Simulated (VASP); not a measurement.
# SiO2 (SiO2 (P3_221)) (P3_221) in VASP: relaxation of the atoms with PBE

Aim: the relaxation of the atoms of SiO2 (SiO2 (P3_221)) with PBE.

Everything below comes from runs of VASP 6.6.1. Logs are shortened: lines on timing, memory, paths and dates and some standing lists are left out, and cuts for length are marked.

### 1 The cell of the first run

It takes space group P3_221 (No. 154, trigonal). Conventional cell: a = 5.021 Å, b = 5.021 Å, c = 5.509 Å, α = 90.00°, β = 90.00°, γ = 120.00°. Within 2.2 Å of Si (site symmetry 2) lie 4 O at 1.63 Å. Si (site symmetry 2) has 4 O at 1.63 Å within 2.2 Å. Within 2.2 Å of O (site symmetry 1) lie 2 Si at 1.63 Å. O (site symmetry 1) has 2 Si at 1.63 Å within 2.2 Å. O (site symmetry 1) has 2 Si at 1.63 Å within 2.2 Å.

### 2 Relaxation of the atoms, PBE

Contents of INCAR:

```
PREC = Accurate
ENCUT = 520
EDIFF = 1E-7
ISMEAR = -1
SIGMA = 0.01
LREAL = F
LASPH = T
NELM = 120
ALGO = Normal
ISIF = 2
LWAVE = F
LCHARG = F
GGA = PE
IBRION = 2
NSW = 100
EDIFFG = -0.03
ISYM = 0
GGA_COMPAT = F
NELMIN = 4
```

Contents of KPOINTS:

```
Automatic mesh
0
Gamma
  2 2 3
```

Contents of POSCAR:

```
SiO2
1.0
   -2.5104095150      4.3481568250      5.5092742100
    5.0208190300      0.0000000000      5.5092742100
    2.5104095133      4.3481568267      0.0000000000
Si O
6 12
Direct
    0.4049040000      0.9284293300      0.0715706700
    0.9049040000      0.4284293300      0.5715706700
    0.0000000000      0.0000000000      0.5235253400
    0.5000000000      0.5000000000      0.0235253400
    0.0950960000      0.5715706700      0.9049040000
    0.5950960000      0.0715706700      0.4049040000
    0.0622038000      0.4766467000      0.6819333900
    0.5622038000      0.9766467000      0.1819333900
    0.0640233200      0.8081605100      0.7773965900
    0.5640233200      0.3081605100      0.2773965900
    0.1820486300      0.0234685400      0.2323942700
    0.6820486300      0.5234685400      0.7323942700
    0.3179513700      0.4765314600      0.9379114400
    0.8179513700      0.9765314600      0.4379114400
    0.4359766800      0.6918394900      0.1495804200
    0.9359766800      0.1918394900      0.6495804200
    0.4377962000      0.0233533000      0.7207838900
    0.9377962000      0.5233533000      0.2207838900
```

Potentials or basis: VASP PAW PBE potentials, release 64 (Si, O).

Command:

```
$ cat potpaw_PBE.64/Si/POTCAR potpaw_PBE.64/O/POTCAR > POTCAR
$ mpirun -np 1 vasp_std > vasp.out
```

OUTCAR:

```text
PREC = Accurate
   ENCUT = 520
   EDIFF = 1E-7
   ISMEAR = -1
   LREAL = F
   LASPH = T
   NELM = 120
   ISIF = 2
   GGA = PE
   IBRION = 2
   NSW = 100
   EDIFFG = -0.03
   ISYM = 0
   NELMIN = 4

 ion  position               nearest neighbor table
   1  0.405  0.928  0.072-  11 1.63  17 1.63  15 1.63   8 1.63   4 3.12   3 3.12   6 3.12   6 3.12

   2  0.905  0.428  0.572-  12 1.63  18 1.63  16 1.63   7 1.63   3 3.12   4 3.12   5 3.12   5 3.12

   3  0.000  0.000  0.524-   9 1.63  16 1.63  14 1.63  11 1.63   5 3.12   2 3.12   6 3.12   1 3.12

   4  0.500  0.500  0.024-  10 1.63  15 1.63  13 1.63  12 1.63   6 3.12   1 3.12   5 3.12   2 3.12

   5  0.095  0.572  0.905-  13 1.63   7 1.63   9 1.63  18 1.63   3 3.12   4 3.12   2 3.12   2 3.12

   6  0.595  0.072  0.405-  14 1.63   8 1.63  10 1.63  17 1.63   4 3.12   3 3.12   1 3.12   1 3.12

   7  0.062  0.477  0.682-   5 1.63   2 1.63
   8  0.562  0.977  0.182-   6 1.63   1 1.63
   9  0.064  0.808  0.777-   3 1.63   5 1.63
  10  0.564  0.308  0.277-   4 1.63   6 1.63
  11  0.182  0.023  0.232-   1 1.63   3 1.63
  12  0.682  0.523  0.732-   2 1.63   4 1.63
  13  0.318  0.477  0.938-   5 1.63   4 1.63
  14  0.818  0.977  0.438-   6 1.63   3 1.63
  15  0.436  0.692  0.150-   4 1.63   1 1.63
  16  0.936  0.192  0.650-   3 1.63   2 1.63
  17  0.438  0.023  0.721-   1 1.63   6 1.63
  18  0.938  0.523  0.221-   2 1.63   5 1.63

IMPORTANT INFORMATION: All symmetrisations will be switched off!
NOSYMM: (Re-)initialisation of all symmetry stuff for point group C_1.

----------------------------------------------------------------------------------------

                                     Primitive cell

  volume of cell :     240.5493

  direct lattice vectors                    reciprocal lattice vectors
    -2.510409515  4.348156825  5.509274210    -0.099585346  0.057495626  0.090756056
     5.020819030  0.000000000  5.509274210     0.099585346 -0.057495626  0.090756056
     2.510409513  4.348156827  0.000000000     0.099585346  0.172486879 -0.090756056

  length of vectors
     7.453906763  7.453906764  5.020819028     0.146491126  0.146491126  0.218873539

  position of ions in fractional coordinates (direct lattice)
     0.404904000  0.928429330  0.071570670
     0.904904000  0.428429330  0.571570670
     1.000000000  0.000000000  0.523525340
     0.500000000  0.500000000  0.023525340
     0.095096000  0.571570670  0.904904000
     0.595096000  0.071570670  0.404904000
[... 10 lines left out ...]
     0.437796200  0.023353300  0.720783890
     0.937796200  0.523353300  0.220783890

  ion indices of the primitive-cell ions
   primitive index   ion index
                 1           1
                 2           2
                 3           3
                 4           4
                 5           5
                 6           6
[... 10 lines left out ...]
                17          17
                18          18

----------------------------------------------------------------------------------------

 KPOINTS: Automatic mesh

Automatic generation of k-mesh.
 Grid dimensions read from file:
 generate k-points for:    2    2    3

 Generating k-lattice:

  Cartesian coordinates                     Fractional coordinates (reciprocal lattice)
    -0.049792673  0.028747813  0.045378028     0.500000000  0.000000000 -0.000000000
     0.049792673 -0.028747813  0.045378028     0.000000000  0.500000000  0.000000000
     0.033195115  0.057495626 -0.030252019    -0.000000000  0.000000000  0.333333333

  Length of vectors
     0.073245563  0.073245563  0.072957846

  Shift w.r.t. Gamma in fractional coordinates (k-lattice)
     0.000000000  0.000000000  0.000000000

 -----------------------------------------------------------------------------
|                                                                             |
|           W    W    AA    RRRRR   N    N  II  N    N   GGGG   !!!           |
|           W    W   A  A   R    R  NN   N  II  NN   N  G    G  !!!           |
|           W    W  A    A  R    R  N N  N  II  N N  N  G       !!!           |
|           W WW W  AAAAAA  RRRRR   N  N N  II  N  N N  G  GGG   !            |
|           WW  WW  A    A  R   R   N   NN  II  N   NN  G    G                |
|           W    W  A    A  R    R  N    N  II  N    N   GGGG   !!!           |
|                                                                             |
|     Your reciprocal lattice and k-lattice belong to different lattice       |
|     classes:                                                                |
|                                                                             |
|        The reciprocal lattice is face-centered orthorhombic,                |
|        whereas your k-lattice is base-centered monoclinic.                  |
|                                                                             |
|     Results are often still useful ...                                      |
|                                                                             |
 -----------------------------------------------------------------------------

 WARNING: IBZKPT: internal override: KBLOWUP is changed to .FALSE.
      ... skipping the blow-up phase ...

 Subroutine IBZKPT returns following result:
 ===========================================

 Found      8 irreducible k-points:

 Following reciprocal coordinates:
            Coordinates               Weight
  0.000000  0.000000  0.000000      1.000000
  0.500000  0.000000  0.000000      1.000000
  0.000000  0.500000 -0.000000      1.000000
  0.500000  0.500000  0.000000      1.000000
  0.000000 -0.000000  0.333333      2.000000
  0.500000 -0.000000  0.333333      2.000000
  0.000000  0.500000  0.333333      2.000000
  0.500000  0.500000  0.333333      2.000000
   k-points           NKPTS =      8   k-points in BZ     NKDIM =      8   number of bands    NBANDS=     58
   number of dos      NEDOS =    301   number of ions     NIONS =     18
   total plane-waves  NPLWV = 125440
   dimension x,y,z NGX =    56 NGY =   56 NGZ =   40
   dimension x,y,z NGXF=   112 NGYF=  112 NGZF=   80
   ions per type =               6  12
   NGX,Y,Z   is equivalent  to a cutoff of  12.49, 12.49, 13.24 a.u.
   NGXF,Y,Z  is equivalent  to a cutoff of  24.98, 24.98, 26.49 a.u.
 SYSTEM =  unknown system
   PREC   = accura    normal or accurate (medium, high low for compatibility)
   ISTART =      0    job   : 0-new  1-cont  2-samecut
   ICHARG =      2    charge: 1-file 2-atom 10-const
   ISPIN  =      1    spin polarized calculation?
   LNONCOLLINEAR =      F non collinear calculations
   LSORBIT =      F    spin-orbit coupling
   LASPH  =      T    aspherical Exc in radial PAW
   ENCUT  =  520.0 eV  38.22 Ry    6.18 a.u.  13.86 13.86  9.34*2*pi/ulx,y,z
   NELM   =    120;   NELMIN=  4; NELMDL= -5     # of ELM steps
   EDIFF  = 0.1E-06   stopping-criterion for ELM
   LREAL  =      F    real-space projection
   EDIFFG = -.3E-01   stopping-criterion for IOM
   NSW    =    100    number of steps for IOM
   IBRION =      2    ionic relax: 0-MD 1-quasi-New 2-CG
   NFREE  =      1    steps in history (QN), initial steepest desc. (CG)
   ISIF   =      2    stress and relaxation
   ISYM   =      0    0-nonsym 1-usesym 2-fastsym
   POTIM  = 0.5000    time-step for ionic-motion
   TEBEG  =    0.0;   TEEND  =   0.0 temperature during run
   PSTRESS=    0.0 pullay stress
   NELECT =      96.0000    total number of electrons
   NUPDOWN=      -1.0000    fix difference up-down
   EMIN   =  10.00;   EMAX   =-10.00  energy-range for DOS
   EFERMI =   0.00;   METHOD = LEGACY
   ISMEAR =    -1;   SIGMA  =   0.01  broadening in eV -4-tet -1-fermi 0-gaus
   EFERMI_NEDOS =   21; number of points for ismear=-14 and -15
   IALGO  =     38    algorithm
   IMIX   =      4    mixing-type and parameters
     AMIX     =   0.40;   BMIX     =  1.00
     AMIX_MAG =   1.60;   BMIX_MAG =  1.00
  volume/ion in A,a.u.               =      13.36        90.18
  Fermi-wavevector in a.u.,A,eV,Ry     =   1.205306  2.277697 19.766023  1.452762
  Thomas-Fermi vector in A             =   2.341006
   LORBIT       =      0    0 simple, 1 ext, 2 COOP (PROOUT), +10 PAW based schemes
   GGA     = PE    functional components
   LHFCALC =     F    Hartree Fock is set to
   AEXX    =    0.0000 exact exchange contribution
   IVDW    =     0    specifies the selected vdW correction
   LEPSILON=     F    determine dielectric tensor
   LRPA    =     F    only Hartree local field effects (RPA)
 conjugate gradient relaxation of ions
 non-spin polarized calculation
  energy-cutoff  :      520.00
  volume of cell :      240.55
 maximum number of plane-waves:      6526
 NGX is ok and might be reduce to    56
   NGX = 27   NGY = 27   NGZ = 19

 number of electron      96.0000013 magnetization

 Free energy of the ion-electron system (eV)
  ---------------------------------------------------
  ext. energy  EPLUGINS =         0.00000000
  ---------------------------------------------------
  free energy    TOTEN  =      -142.29020007 eV

  energy without entropy =     -142.29020007  energy(sigma->0) =     -142.29020007

 E-fermi :   0.8464     XC(G=0):  -8.8985

 val. band max:        0.6187242143   @ k =   0.5000   0.5000   0.0000
 cond. band min:       6.3120567491   @ k =   0.0000   0.0000   0.0000
 fundamental gap:      5.6933325348
 Fermi energy:         0.8464411958

 k-point     1 :       0.0000    0.0000    0.0000
  band No.  band energies     occupation
      1     -18.6090      2.00000
      2     -18.1040      2.00000
      3     -17.6840      2.00000
      4     -17.2317      2.00000
      5     -17.1695      2.00000
      6     -17.1695      2.00000
[... 50 lines left out ...]
     57      10.2026      0.00000
     58      10.5927      0.00000

 k-point     2 :       0.5000    0.0000    0.0000
  band No.  band energies     occupation
      1     -18.3483      2.00000
      2     -18.3483      2.00000
      3     -17.6847      2.00000
      4     -17.6847      2.00000
      5     -16.9295      2.00000
      6     -16.9295      2.00000
[... 50 lines left out ...]
     57      10.5973      0.00000
     58      10.6009      0.00000

 k-point     3 :       0.0000    0.5000   -0.0000
  band No.  band energies     occupation
      1     -18.3498      2.00000
      2     -18.3498      2.00000
      3     -17.6779      2.00000
      4     -17.6779      2.00000
      5     -16.9452      2.00000
      6     -16.9452      2.00000
[... 50 lines left out ...]
     57      10.5733      0.00000
     58      10.5752      0.00000

 k-point     4 :       0.5000    0.5000    0.0000
  band No.  band energies     occupation
      1     -18.1739      2.00000
      2     -18.1739      2.00000
      3     -18.1562      2.00000
      4     -17.7083      2.00000
      5     -17.1336      2.00000
      6     -16.6024      2.00000
[... 50 lines left out ...]
     57      10.1896      0.00000
     58      10.7433      0.00000

 k-point     5 :       0.0000   -0.0000    0.3333
  band No.  band energies     occupation
      1     -18.3526      2.00000
      2     -18.0682      2.00000
      3     -17.6379      2.00000
      4     -17.5681      2.00000
      5     -17.3082      2.00000
      6     -17.0568      2.00000
[... 50 lines left out ...]
     57      10.5456      0.00000
     58      10.6149      0.00000

 k-point     6 :       0.5000   -0.0000    0.3333
  band No.  band energies     occupation
      1     -18.2514      2.00000
      2     -18.1279      2.00000
      3     -17.7794      2.00000
      4     -17.5994      2.00000
      5     -17.1441      2.00000
      6     -17.0986      2.00000
[... 50 lines left out ...]
     57      10.5091      0.00000
     58      10.6371      0.00000

 k-point     7 :       0.0000    0.5000    0.3333
  band No.  band energies     occupation
      1     -18.2503      2.00000
      2     -18.1253      2.00000
      3     -17.7855      2.00000
      4     -17.6058      2.00000
      5     -17.1349      2.00000
      6     -17.0912      2.00000
[... 50 lines left out ...]
     57      10.5979      0.00000
     58      10.7193      0.00000

 k-point     8 :       0.5000    0.5000    0.3333
  band No.  band energies     occupation
      1     -18.2415      2.00000
      2     -18.0174      2.00000
      3     -17.7988      2.00000
      4     -17.7924      2.00000
      5     -17.2016      2.00000
      6     -16.9439      2.00000
[... 50 lines left out ...]
     57      10.6157      0.00000
     58      10.7891      0.00000

------------------------ aborting loop because EDIFF is reached ----------------------------------------

  FORCE on cell =-STRESS in cart. coord.  units (eV):
  Direction    XX          YY          ZZ          XY          YZ          ZX
  --------------------------------------------------------------------------------------
  -------------------------------------------------------------------------------------
  Total        0.0441487      0.0428073      0.1017045     -0.0008398     -0.0008709      0.0006252
  in kB        0.2940522      0.2851177      0.6774025     -0.0055937     -0.0058009      0.0041641
  external PRESSURE =       0.4188575 kB  Pullay stress =       0.0000000 kB

 VOLUME and BASIS-vectors are now :
 -----------------------------------------------------------------------------
  energy-cutoff  :      520.00
  volume of cell :      240.55
      direct lattice vectors                 reciprocal lattice vectors
    -2.510409515  4.348156825  5.509274210    -0.099585346  0.057495626  0.090756056
     5.020819030  0.000000000  5.509274210     0.099585346 -0.057495626  0.090756056
     2.510409513  4.348156827  0.000000000     0.099585346  0.172486879 -0.090756056

 POSITION                                       TOTAL-FORCE (eV/Angst)
 -----------------------------------------------------------------------------------
      3.82467      2.07179      7.34570         0.006188     -0.010675     -0.000013
      1.31426      6.41994      7.34570         0.006179     -0.010681     -0.000014
      1.31426      2.27637      0.00000         0.006278      0.010645      0.000017
      1.31426      2.27637      5.50927         0.006268      0.010657      0.000003
      4.90270      4.34816      3.67285        -0.012653      0.000001      0.000026
     -0.11812      4.34816      3.67285        -0.012646     -0.000008      0.000041
[... 10 lines left out ...]
      0.82767      5.03769      2.54060        -0.009957      0.008895      0.004994
      0.82767      5.03769      8.04987        -0.009940      0.008897      0.004985
 -----------------------------------------------------------------------------------
    total drift:                               -0.000061     -0.000803      0.000111

  FREE ENERGIE OF THE ION-ELECTRON SYSTEM (eV)
  ---------------------------------------------------
  free  energy   TOTEN  =      -142.2902000738 eV

  energy  without entropy=     -142.2902000738  energy(sigma->0) =     -142.29020007

 reached required accuracy - stopping structural energy minimisation
```

It took 4.3 min on 1 thread of Intel Xeon 8259CL, shared host; peak memory 0.38 GiB.

What came out:

| Property | Result |
| --- | --- |
| Free energy | -142.2902 eV |
| Pressure after relaxing | 0.0 GPa |
| Largest force after relaxing | 0.015 eV/Å |
| Band gap on the k mesh | 5.69 eV |

Forces on the atoms (eV/Å):
```
Si   0.006 -0.011  0.000
Si   0.006 -0.011  0.000
Si   0.006  0.011  0.000
Si   0.006  0.011  0.000
Si  -0.013  0.000  0.000
Si  -0.013  0.000  0.000
O    0.013 -0.004 -0.005
O    0.013 -0.004 -0.005
O   -0.010 -0.008 -0.005
O   -0.010 -0.008 -0.005
O   -0.003  0.013 -0.005
O   -0.003  0.013 -0.005
O    0.013  0.004  0.005
O    0.013  0.004  0.005
O   -0.002 -0.013  0.005
O   -0.002 -0.013  0.005
O   -0.010  0.009  0.005
O   -0.010  0.009  0.005
```

Final structure:
```cif
data_structure
_symmetry_space_group_name_H-M 'P 1'
_symmetry_Int_Tables_number 1
_cell_length_a 7.4539
_cell_length_b 7.4539
_cell_length_c 5.0208
_cell_angle_alpha 70.319
_cell_angle_beta 70.319
_cell_angle_gamma 71.372
_cell_volume 240.55
loop_
_atom_site_label
_atom_site_type_symbol
_atom_site_fract_x
_atom_site_fract_y
_atom_site_fract_z
_atom_site_occupancy
Si1 Si 0.40490 0.92843 0.07157 1
Si2 Si 0.90490 0.42843 0.57157 1
Si3 Si 0.00000 0.00000 0.52353 1
Si4 Si 0.50000 0.50000 0.02353 1
Si5 Si 0.09510 0.57157 0.90490 1
Si6 Si 0.59510 0.07157 0.40490 1
O1 O 0.06220 0.47665 0.68193 1
O2 O 0.56220 0.97665 0.18193 1
O3 O 0.06402 0.80816 0.77740 1
O4 O 0.56402 0.30816 0.27740 1
O5 O 0.18205 0.02347 0.23239 1
O6 O 0.68205 0.52347 0.73239 1
O7 O 0.31795 0.47653 0.93791 1
O8 O 0.81795 0.97653 0.43791 1
O9 O 0.43598 0.69184 0.14958 1
O10 O 0.93598 0.19184 0.64958 1
O11 O 0.43780 0.02335 0.72078 1
O12 O 0.93780 0.52335 0.22078 1
```

Caveat: the k points lie up to 0.46 Å⁻¹ apart; the relaxation stopped at its first step, so nothing moved. A hybrid or GW would open this gap; PBE tends to underestimate it.
